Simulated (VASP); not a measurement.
# SnTe2 (P1) in VASP: settings compared

The runs below take SnTe2 through single point, with PBE, r2SCAN.

Everything below comes from runs of VASP 6.6.1. Logs are shortened: lines on timing, memory, paths and dates and some standing lists are left out, and cuts for length are marked.

### Step 1. The cell of the first run

The typed cell holds 3 atoms: a = 6.647 Å, b = 6.647 Å, c = 6.647 Å, α = 36.43°, β = 36.43°, γ = 36.43°.

### Step 2. Single point, PBE

INCAR reads:

```
PREC     = Accurate       # precision mode
ENCUT    = 400            # plane-wave cutoff, eV
EDIFF    = 1E-6           # SCF threshold, eV
ISMEAR   = -1             # smearing method
SIGMA    = 0.02           # smearing width, eV
LREAL    = False          # projectors in reciprocal space
LASPH    = True           # aspherical terms in the spheres
NELM     = 120            # most SCF steps
ALGO     = Normal         # electronic algorithm
ISIF     = 2              # what is computed and relaxed
LWAVE    = False          # write WAVECAR
LCHARG   = False          # write CHGCAR
GGA      = PE             # functional
NBANDS   = 20             # bands
GGA_COMPAT= False
```

KPOINTS reads:

```
regular mesh
0
Gamma
  4 4 4
```

POSCAR reads:

```
SnTe2
1.0
    2.0775601589      1.1994799170      6.1992354730
   -2.0775601589      1.1994799170      6.1992354730
    0.0000000000     -2.3989598340      6.1992354730
Sn Te
1 2
Direct
   -0.0209932153      0.0270896283     -0.0062620786
    0.4611463519      0.4154249322      0.4326340260
    0.2251255335      0.2261141932      0.2399335669
```

Potentials or basis: VASP PAW PBE potentials, release 64 (Sn_d, Te).

Command:

```
cat potpaw_PBE.64/Sn_d/POTCAR potpaw_PBE.64/Te/POTCAR > POTCAR
mpirun -np 1 vasp_std > vasp.out
```

OUTCAR:

```text
PREC = Accurate
   ENCUT = 400
   EDIFF = 1E-6
   ISMEAR = -1
   LREAL = False
   LASPH = True
   NELM = 120
   ISIF = 2
   GGA = PE

 ion  position               nearest neighbor table
   1  0.979  0.027  0.994-   2 2.95   3 3.03   3 3.03   2 3.07   3 3.16   2 3.21
   2  0.461  0.415  0.433-   1 2.95   1 3.07   1 3.21   3 3.29   3 3.41   3 3.41
   3  0.225  0.226  0.240-   1 3.03   1 3.03   1 3.16   2 3.29   2 3.41   2 3.41

  LATTYP: Found a trigonal (rhomboedric) cell.
 ALAT       =     6.6472196244
 COS(alpha) =     0.8046303241

  Lattice vectors:

 A1 = (   2.0775601589,   1.1994799170,   6.1992354730)
 A2 = (  -2.0775601589,   1.1994799170,   6.1992354730)
 A3 = (   0.0000000000,  -2.3989598340,   6.1992354730)

Analysis of symmetry for initial positions (statically):
=====================================================================
 Subroutine PRICEL returns:
 Original cell was already a primitive cell.

 Routine SETGRP: Setting up the symmetry group for a
 trigonal (rhombohedral) supercell.

 Subroutine GETGRP returns: Found  1 space group operations
 (whereof  1 operations were pure point group operations)
 out of a pool of 12 trial point group operations.

The static configuration has the point symmetry C_1 .

Analysis of symmetry for dynamics (positions and initial velocities):
=====================================================================
 Subroutine PRICEL returns:
 Original cell was already a primitive cell.

 Routine SETGRP: Setting up the symmetry group for a
 trigonal (rhombohedral) supercell.

 Subroutine GETGRP returns: Found  1 space group operations
 (whereof  1 operations were pure point group operations)
 out of a pool of 12 trial point group operations.

The dynamic configuration has the point symmetry C_1 .

 Subroutine INISYM returns: Found  1 space group operations
 (whereof  1 operations are pure point group operations),
 and found     1 'primitive' translations

----------------------------------------------------------------------------------------

                                     Primitive cell

  volume of cell :      92.6907

  direct lattice vectors                    reciprocal lattice vectors
     2.077560159  1.199479917  6.199235473     0.240666918  0.138949110  0.053770071
    -2.077560159  1.199479917  6.199235473    -0.240666918  0.138949110  0.053770071
     0.000000000 -2.398959834  6.199235473     0.000000000 -0.277898220  0.053770071

  length of vectors
     6.647219624  6.647219624  6.647219624     0.283052364  0.283052364  0.283052364

  position of ions in fractional coordinates (direct lattice)
     0.979006785  0.027089628  0.993737921
     0.461146352  0.415424932  0.432634026
     0.225125533  0.226114193  0.239933567

  ion indices of the primitive-cell ions
   primitive index   ion index
                 1           1
                 2           2
                 3           3

----------------------------------------------------------------------------------------

 KPOINTS: regular mesh

Automatic generation of k-mesh.
 Grid dimensions read from file:
 generate k-points for:    4    4    4

 Generating k-lattice:

  Cartesian coordinates                     Fractional coordinates (reciprocal lattice)
     0.060166729  0.034737277  0.013442518     0.250000000 -0.000000000  0.000000000
    -0.060166729  0.034737277  0.013442518    -0.000000000  0.250000000  0.000000000
     0.000000000 -0.069474555  0.013442518     0.000000000  0.000000000  0.250000000

  Length of vectors
     0.070763091  0.070763091  0.070763091

  Shift w.r.t. Gamma in fractional coordinates (k-lattice)
     0.000000000  0.000000000  0.000000000

 Subroutine IBZKPT returns following result:
 ===========================================

 Found     36 irreducible k-points:

 Following reciprocal coordinates:
            Coordinates               Weight
  0.000000  0.000000  0.000000      1.000000
  0.250000 -0.000000  0.000000      2.000000
 -0.000000  0.250000  0.000000      2.000000
  0.000000  0.000000  0.250000      2.000000
  0.500000 -0.000000  0.000000      1.000000
 -0.000000  0.500000  0.000000      1.000000
[... 16 lines left out ...]
  0.250000  0.250000  0.250000      2.000000
  0.500000  0.250000  0.250000      2.000000
 [... further k-points ...]
   k-points           NKPTS =     36   k-points in BZ     NKDIM =     36   number of bands    NBANDS=     20
   number of dos      NEDOS =    301   number of ions     NIONS =      3
   total plane-waves  NPLWV = 110592
   dimension x,y,z NGX =    48 NGY =   48 NGZ =   48
   dimension x,y,z NGXF=    96 NGYF=   96 NGZF=   96
   ions per type =               1   2
   NGX,Y,Z   is equivalent  to a cutoff of  12.00, 12.00, 12.00 a.u.
   NGXF,Y,Z  is equivalent  to a cutoff of  24.01, 24.01, 24.01 a.u.
 SYSTEM =  unknown system
   PREC   = accura    normal or accurate (medium, high low for compatibility)
   ISTART =      0    job   : 0-new  1-cont  2-samecut
   ICHARG =      2    charge: 1-file 2-atom 10-const
   ISPIN  =      1    spin polarized calculation?
   LNONCOLLINEAR =      F non collinear calculations
   LSORBIT =      F    spin-orbit coupling
   LASPH  =      T    aspherical Exc in radial PAW
   ENCUT  =  400.0 eV  29.40 Ry    5.42 a.u.  10.84 10.84 10.84*2*pi/ulx,y,z
   NELM   =    120;   NELMIN=  2; NELMDL= -5     # of ELM steps
   EDIFF  = 0.1E-05   stopping-criterion for ELM
   LREAL  =      F    real-space projection
   EDIFFG = 0.1E-04   stopping-criterion for IOM
   NSW    =      0    number of steps for IOM
   IBRION =     -1    ionic relax: 0-MD 1-quasi-New 2-CG
   NFREE  =      0    steps in history (QN), initial steepest desc. (CG)
   ISIF   =      2    stress and relaxation
   ISYM   =      2    0-nonsym 1-usesym 2-fastsym
   POTIM  = 0.5000    time-step for ionic-motion
   TEBEG  =    0.0;   TEEND  =   0.0 temperature during run
   PSTRESS=    0.0 pullay stress
   NELECT =      26.0000    total number of electrons
   NUPDOWN=      -1.0000    fix difference up-down
   EMIN   =  10.00;   EMAX   =-10.00  energy-range for DOS
   EFERMI =   0.00;   METHOD = LEGACY
   ISMEAR =    -1;   SIGMA  =   0.02  broadening in eV -4-tet -1-fermi 0-gaus
   EFERMI_NEDOS =   21; number of points for ismear=-14 and -15
   IALGO  =     38    algorithm
   IMIX   =      4    mixing-type and parameters
     AMIX     =   0.40;   BMIX     =  1.00
     AMIX_MAG =   1.60;   BMIX_MAG =  1.00
  volume/ion in A,a.u.               =      30.90       208.50
  Fermi-wavevector in a.u.,A,eV,Ry     =   1.071652  2.025129 15.625460  1.148439
  Thomas-Fermi vector in A             =   2.207399
   LORBIT       =      0    0 simple, 1 ext, 2 COOP (PROOUT), +10 PAW based schemes
   GGA     = PE    functional components
   LHFCALC =     F    Hartree Fock is set to
   AEXX    =    0.0000 exact exchange contribution
   IVDW    =     0    specifies the selected vdW correction
   LEPSILON=     F    determine dielectric tensor
   LRPA    =     F    only Hartree local field effects (RPA)
 non-spin polarized calculation
  energy-cutoff  :      400.00
  volume of cell :       92.69
 maximum number of plane-waves:      1694
 NGX is ok and might be reduce to    48
   NGX = 21   NGY = 21   NGZ = 21

 number of electron      25.9999997 magnetization

 Free energy of the ion-electron system (eV)
  ---------------------------------------------------
  ext. energy  EPLUGINS =         0.00000000
  ---------------------------------------------------
  free energy    TOTEN  =       -10.05280831 eV

  energy without entropy =      -10.04735306  energy(sigma->0) =      -10.05008068

 E-fermi :   6.7308     XC(G=0):  -9.5509

 val. band max:        6.6890472926   @ k =   0.5000  -0.2500   0.5000
 cond. band min:       6.7388943521   @ k =   0.5000   0.5000   0.2500
 fundamental gap:      0.0498470595
 Fermi energy:         6.7308343458

 k-point     1 :       0.0000    0.0000    0.0000
  band No.  band energies     occupation
      1     -14.8553      2.00000
      2     -14.8527      2.00000
      3     -14.8367      2.00000
      4     -14.8324      2.00000
      5     -14.8285      2.00000
      6      -6.1997      2.00000
[... 12 lines left out ...]
     19      13.0190      0.00000
     20      13.1269      0.00000

 k-point     2 :       0.2500   -0.0000    0.0000
  band No.  band energies     occupation
      1     -14.8575      2.00000
      2     -14.8447      2.00000
      3     -14.8435      2.00000
      4     -14.8348      2.00000
      5     -14.8215      2.00000
      6      -5.6376      2.00000
[... 12 lines left out ...]
     19      13.3127      0.00000
     20      13.6398      0.00000

 k-point     3 :      -0.0000    0.2500    0.0000
  band No.  band energies     occupation
      1     -14.8553      2.00000
      2     -14.8434      2.00000
      3     -14.8430      2.00000
      4     -14.8343      2.00000
      5     -14.8253      2.00000
      6      -5.6814      2.00000
[... 12 lines left out ...]
     19      13.2513      0.00000
     20      13.7500      0.00000

 k-point     4 :       0.0000    0.0000    0.2500
  band No.  band energies     occupation
      1     -14.8559      2.00000
      2     -14.8456      2.00000
      3     -14.8409      2.00000
      4     -14.8379      2.00000
      5     -14.8216      2.00000
      6      -5.6615      2.00000
[... 12 lines left out ...]
     19      13.1415      0.00000
     20      13.6718      0.00000

 k-point     5 :       0.5000   -0.0000    0.0000
  band No.  band energies     occupation
      1     -14.8608      2.00000
      2     -14.8529      2.00000
      3     -14.8366      2.00000
      4     -14.8341      2.00000
      5     -14.8143      2.00000
      6      -4.6712      2.00000
[... 12 lines left out ...]
     19      14.4266      0.00000
     20      15.4324      0.00000

 k-point     6 :      -0.0000    0.5000    0.0000
  band No.  band energies     occupation
      1     -14.8571      2.00000
      2     -14.8501      2.00000
      3     -14.8359      2.00000
      4     -14.8336      2.00000
      5     -14.8208      2.00000
      6      -4.8902      2.00000
[... 12 lines left out ...]
     19      14.4848      0.00000
     20      15.3212      0.00000

 k-point     7 :       0.0000    0.0000    0.5000
  band No.  band energies     occupation
      1     -14.8592      2.00000
      2     -14.8491      2.00000
      3     -14.8397      2.00000
      4     -14.8360      2.00000
      5     -14.8144      2.00000
      6      -4.8119      2.00000
[... 12 lines left out ...]
     19      14.5145      0.00000
     20      15.3918      0.00000
[... 277 lines left out ...]
 k-point    20 :       0.5000    0.5000    0.0000
  band No.  band energies     occupation
      1     -14.8592      2.00000
      2     -14.8493      2.00000
      3     -14.8396      2.00000
      4     -14.8360      2.00000
      5     -14.8144      2.00000
      6      -4.3278      2.00000
[... 12 lines left out ...]
     19      12.7285      0.00000
     20      16.5846      0.00000

 k-point    21 :       0.5000    0.0000    0.5000
  band No.  band energies     occupation
      1     -14.8571      2.00000
      2     -14.8502      2.00000
      3     -14.8358      2.00000
      4     -14.8336      2.00000
      5     -14.8207      2.00000
      6      -4.3882      2.00000
[... 12 lines left out ...]
     19      12.7884      0.00000
     20      16.7400      0.00000

 k-point    22 :       0.0000    0.5000    0.5000
  band No.  band energies     occupation
      1     -14.8608      2.00000
      2     -14.8530      2.00000
      3     -14.8366      2.00000
      4     -14.8341      2.00000
      5     -14.8143      2.00000
      6      -4.3295      2.00000
[... 12 lines left out ...]
     19      12.7584      0.00000
     20      16.4910      0.00000

 k-point    23 :       0.2500    0.2500    0.2500
  band No.  band energies     occupation
      1     -14.8552      2.00000
      2     -14.8527      2.00000
      3     -14.8367      2.00000
      4     -14.8323      2.00000
      5     -14.8284      2.00000
      6      -5.9909      2.00000
[... 12 lines left out ...]
     19      13.4180      0.00000
     20      13.5138      0.00000

 k-point    24 :       0.5000    0.2500    0.2500
  band No.  band energies     occupation
      1     -14.8575      2.00000
      2     -14.8448      2.00000
      3     -14.8435      2.00000
      4     -14.8348      2.00000
      5     -14.8214      2.00000
      6      -5.3168      2.00000
[... 12 lines left out ...]
     19      12.7203      0.00000
     20      14.1663      0.00000

 [... further k-points ...]
[... 5 lines left out ...]
  --------------------------------------------------------------------------------------
  -------------------------------------------------------------------------------------
  Total        1.8660383      2.0665563     -0.1066061      0.5447942     -0.3603892     -0.3717042
  in kB       32.2548595     35.7208561     -1.8427095      9.4168815     -6.2294026     -6.4249848
  external PRESSURE =      22.0443354 kB  Pullay stress =       0.0000000 kB

 VOLUME and BASIS-vectors are now :
 -----------------------------------------------------------------------------
  energy-cutoff  :      400.00
  volume of cell :       92.69
      direct lattice vectors                 reciprocal lattice vectors
     2.077560159  1.199479917  6.199235473     0.240666918  0.138949110  0.053770071
    -2.077560159  1.199479917  6.199235473    -0.240666918  0.138949110  0.053770071
     0.000000000 -2.398959834  6.199235473     0.000000000 -0.277898220  0.053770071

 POSITION                                       TOTAL-FORCE (eV/Angst)
 -----------------------------------------------------------------------------------
      1.97767     -1.17714     12.39744         0.405200     -0.053493     -0.195466
      0.09499      0.01356      8.11607        -0.249814     -0.009373      0.287962
     -0.00205     -0.03434      4.28475        -0.155385      0.062866     -0.092495
 -----------------------------------------------------------------------------------
    total drift:                                0.000129     -0.000032     -0.001484

  FREE ENERGIE OF THE ION-ELECTRON SYSTEM (eV)
  ---------------------------------------------------
  free  energy   TOTEN  =       -10.0528083051 eV

  energy  without entropy=      -10.0473530594  energy(sigma->0) =      -10.05008068
```

Wall time 73 s (1 thread of Intel Xeon (Emerald Rapids), shared host); peak memory 0.32 GiB.

What came out:

| Property | Result |
| --- | --- |
| Free energy | -10.0528 eV |
| Pressure | 2.2 GPa |
| Largest force | 0.453 eV/Å |
| Band gap on the k mesh | zero (bands 13 and 14 overlap by 0.81 eV) |

Forces in eV/Å, atoms in the order of the input:
```
Sn   0.405 -0.053 -0.195
Te  -0.250 -0.009  0.288
Te  -0.155  0.063 -0.092
```

Caveat: the k points lie up to 0.44 Å⁻¹ apart, too coarse for converged energies and pressures of a metal; the atoms stand as in a frame of molecular dynamics; spin-orbit coupling is left out, which moves the levels of the heavy elements.

### Step 3. Single point, r2SCAN

POSCAR reads:

```
SnTe2
1.0
    2.0775601589      1.1994799170      6.1992354730
   -2.0775601589      1.1994799170      6.1992354730
    0.0000000000     -2.3989598340      6.1992354730
Sn Te
1 2
Direct
   -0.0001234886      0.0099051019     -0.0115992568
    0.4620375041      0.4438806291      0.4006034589
    0.2048187341      0.2136459153      0.2769291647
```

INCAR.step1 reads:

```
SYSTEM = SnTe2
ALGO = Normal
EDIFF = 1E-5
ENCUT = 440
GGA = PE
GGA_COMPAT = .FALSE.
ISMEAR = -1
LASPH = .TRUE.
LCHARG = .FALSE.
LREAL = .FALSE.
LWAVE = .TRUE.
NBANDS = 20
NELM = 120
PREC = Accurate
SIGMA = 0.069
```

INCAR.step2 reads:

```
SYSTEM = SnTe2
ALGO = Normal
EDIFF = 1E-6
ENCUT = 440
GGA_COMPAT = .FALSE.
ISIF = 2
ISMEAR = -1
ISTART = 1
LASPH = .TRUE.
LCHARG = .FALSE.
LMIXTAU = .TRUE.
LREAL = .FALSE.
LWAVE = .FALSE.
METAGGA = R2SCAN
NBANDS = 20
NELM = 120
PREC = Accurate
SIGMA = 0.069
```

KPOINTS reads:

```
k-points
0
G
  4 4 4
  0 0 0
```

Potentials or basis: VASP PAW PBE potentials, release 64 (Sn_d, Te).

Command:

```
cat potpaw_PBE.64/Sn_d/POTCAR potpaw_PBE.64/Te/POTCAR > POTCAR
cp INCAR.step1 INCAR
mpirun -np 1 vasp_std > vasp.out
cp INCAR.step2 INCAR
mpirun -np 1 vasp_std > vasp.out
```

Wall time 6.2 min (1 thread of Intel Xeon 8481C, shared host); peak memory 0.37 GiB.

It converged, with:

```yaml
Free_energy: -75.4692 eV
Pressure: 1.8 GPa
Largest_force: 0.419 eV/Å
Band_gap_on_the_k_mesh: zero (bands 13 and 14 overlap by 0.67 eV)
```

Forces in eV/Å, atoms in the order of the input:
```
Sn   0.125 -0.392  0.080
Te  -0.130  0.080  0.083
Te   0.004  0.312 -0.162
```

Stress tensor (GPa, compression positive):
```
 2.23  0.09 -0.23
 0.09  3.28 -1.08
-0.23 -1.08 -0.18
```

Levels at points of the mesh, in eV from the Fermi level:
```
           k point  band 9  band 10  band 11  band 12  band 13  band 14  band 15  band 16  band 17  band 18
(0.00, 0.00, 0.00)   -1.38    -1.33    -0.90    -0.70    -0.43    -0.25     2.76     2.93     4.39     6.48
(0.50, 0.00, 0.00)   -5.17    -3.31    -2.89    -2.10    -2.00     0.57     1.70     3.67     4.84     6.76
(0.00, 0.50, 0.00)   -5.20    -3.27    -2.81    -2.12    -1.95     0.51     1.56     3.53     4.99     6.75
(0.00, 0.00, 0.50)   -5.24    -3.33    -2.23    -2.17    -2.07     0.29     1.54     3.94     4.71     6.44
(0.50, 0.50, 0.00)   -5.15    -3.21    -3.11    -2.53    -0.24     0.65     2.57     2.71     3.35     4.74
(0.50, 0.00, 0.50)   -5.32    -3.20    -3.01    -2.22    -0.40     0.62     2.32     2.60     3.57     4.92
(0.00, 0.50, 0.50)   -5.41    -3.19    -2.97    -2.07    -0.36     0.61     2.25     2.62     3.63     4.94
(0.50, 0.50, 0.50)   -3.42    -1.84    -1.56    -0.26     0.27     1.56     2.34     2.75     3.27     4.53
```

Caveat: the k points lie up to 0.44 Å⁻¹ apart, too coarse for converged energies and pressures of a metal; the atoms stand as in a frame of molecular dynamics; semilocal functionals underestimate gaps, and a narrow one can read as zero; the PAW data sets were made with another functional, which shifts forces and pressure a little; spin-orbit coupling is left out, which moves the levels of the heavy elements.

The gap in the log of VASP goes by the Fermi energy; the results here count the filled bands.